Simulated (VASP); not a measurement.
BN: single point with LDA

Crystal: BN.

```
B N
1.0
     7.46503    0.00000    0.00000
    -3.73252    6.46491    0.00000
     0.00000    0.00000    6.49548
B N
18 18
Direct
  0.11120 0.22214 0.25000
  0.22214 0.11120 0.75000
  0.11120 0.55547 0.25000
  0.22214 0.44453 0.75000
  0.11120 0.88880 0.25000
  0.22214 0.77786 0.75000
  0.44453 0.22214 0.25000
  0.55547 0.11120 0.75000
  0.44453 0.55547 0.25000
  0.55547 0.44453 0.75000
  0.44453 0.88880 0.25000
  0.55547 0.77786 0.75000
  0.77786 0.22214 0.25000
  0.88880 0.11120 0.75000
  0.77786 0.55547 0.25000
  0.88880 0.44453 0.75000
  0.77786 0.88880 0.25000
  0.88880 0.77786 0.75000
  0.11141 0.22193 0.75000
  0.22193 0.11141 0.25000
  0.11141 0.55526 0.75000
  0.22193 0.44474 0.25000
  0.11141 0.88859 0.75000
  0.22193 0.77807 0.25000
  0.44474 0.22193 0.75000
  0.55526 0.11141 0.25000
  0.44474 0.55526 0.75000
  0.55526 0.44474 0.25000
  0.44474 0.88859 0.75000
  0.55526 0.77807 0.25000
  0.77807 0.22193 0.75000
  0.88859 0.11141 0.25000
  0.77807 0.55526 0.75000
  0.88859 0.44474 0.25000
  0.77807 0.88859 0.75000
  0.88859 0.77807 0.25000
```

```json
{"Program": "VASP 6.6.1", "Task": "single point", "Functional": "LDA", "Potentials or basis": "VASP PAW LDA potentials, release 64 (B, N)", "Cutoff": "600 eV", "k mesh": "1 × 1 × 1, shifted", "Occupations": "fermi-dirac, width 0.01 eV", "Spin": "no spin polarisation", "Dipole correction": "no", "Further INCAR settings": "LREAL = Auto; ALGO = Normal; EDIFF = 1e-06; NBANDS = 96"}
```

- Pressure: 0.7 GPa
- Largest force: 0.214 eV/Å
- Band gap on the k mesh: 4.62 eV

Forces in eV/Å, atoms in the order of the input:
```
B   -0.183  0.106  0.000
B    0.183 -0.106  0.000
B   -0.183  0.106  0.000
B    0.183 -0.106  0.000
B   -0.183  0.106  0.000
B    0.183 -0.106  0.000
B   -0.183  0.106  0.000
B    0.183 -0.106  0.000
B   -0.183  0.106  0.000
B    0.183 -0.106  0.000
B   -0.183  0.106  0.000
B    0.183 -0.106  0.000
B   -0.183  0.106  0.000
B    0.183 -0.106  0.000
B   -0.183  0.106  0.000
B    0.183 -0.106  0.000
B   -0.183  0.106  0.000
B    0.183 -0.106  0.000
N   -0.185  0.107  0.000
N    0.185 -0.107  0.000
N   -0.185  0.107  0.000
N    0.185 -0.107  0.000
N   -0.185  0.107  0.000
N    0.185 -0.107  0.000
N   -0.185  0.107  0.000
N    0.185 -0.107  0.000
N   -0.185  0.107  0.000
N    0.185 -0.107  0.000
N   -0.185  0.107  0.000
N    0.185 -0.107  0.000
N   -0.185  0.107  0.000
N    0.185 -0.107  0.000
N   -0.185  0.107  0.000
N    0.185 -0.107  0.000
N   -0.185  0.107  0.000
N    0.185 -0.107  0.000
```

Stress tensor (GPa, compression positive):
```
 1.47 -0.55  0.00
-0.55  0.83  0.00
 0.00  0.00 -0.31
```

Levels at points of the mesh, in eV from the valence-band top:
```csv
k point,band 70,band 71,band 72,band 73,band 74,band 75
"(0.25, 0.25, 0.25)",-0.33,-0.33,0.00,4.62,4.70,4.70
```

It took 70 s on 1 thread of Intel Xeon 8481C, with other jobs on the host, peak memory 0.34 GiB.

Caveat: a shifted mesh leaves out Γ, where band edges can lie. A k mesh can miss the band edges.
